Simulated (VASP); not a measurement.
Here is a VASP 6.6.1 calculation.

The input INCAR:

```
PREC = Accurate ; ENCUT = 600
EDIFF = 1E-6 ; ISMEAR = -1
SIGMA = 0.02 ; LREAL = F
LASPH = T ; NELM = 120
ALGO = Normal ; ISIF = 2
LWAVE = F ; LCHARG = F
GGA = PE ; NBANDS = 46
GGA_COMPAT = F
```

KPOINTS

```
regular mesh
0
Gamma
  3 3 2
```

File POSCAR:

```
BN
1.0
    4.9964796481      0.0000000000      0.0000000000
   -2.4982398241      4.3270783048      0.0000000000
    0.0000000000      0.0000000000      6.6357000000
B N
8 8
Direct
    0.1666666667      0.3333333333      0.2500000000
    0.3333333333      0.1666666667      0.7500000000
    0.1666666667      0.8333333333      0.2500000000
    0.3333333333      0.6666666667      0.7500000000
    0.6666666667      0.3333333333      0.2500000000
    0.8333333333      0.1666666667      0.7500000000
    0.6666666667      0.8333333333      0.2500000000
    0.8333333333      0.6666666667      0.7500000000
    0.1666666667      0.3333333333      0.7500000000
    0.3333333333      0.1666666667      0.2500000000
    0.1666666667      0.8333333333      0.7500000000
    0.3333333333      0.6666666667      0.2500000000
    0.6666666667      0.3333333333      0.7500000000
    0.8333333333      0.1666666667      0.2500000000
    0.6666666667      0.8333333333      0.7500000000
    0.8333333333      0.6666666667      0.2500000000
```

Potentials or basis: VASP PAW PBE potentials, release 64 (B, N).

Command:

```sh
$ cat potpaw_PBE.64/B/POTCAR potpaw_PBE.64/N/POTCAR > POTCAR
$ mpirun -np 1 vasp_std > vasp.out
```

Task: Predict the pressure.

Result: 5.0 GPa.

Task: Predict the band gap on the k mesh.

Result: 4.29 eV.

Stress tensor (GPa, compression positive):
```
6.07 0.00 0.00
0.00 6.07 0.00
0.00 0.00 2.79
```

Caveat: the k points lie up to 0.48 Å⁻¹ apart; this functional lacks dispersion, which binds layers or chains, so the pressure and a relaxed spacing across them are unreliable. A k mesh can miss the band edges.

The PBE single point behind this (16 atoms in its input) needed 45 s on one MPI rank of Intel Xeon Platinum 8559C (Emerald Rapids). The host was shared, so the time is rough.
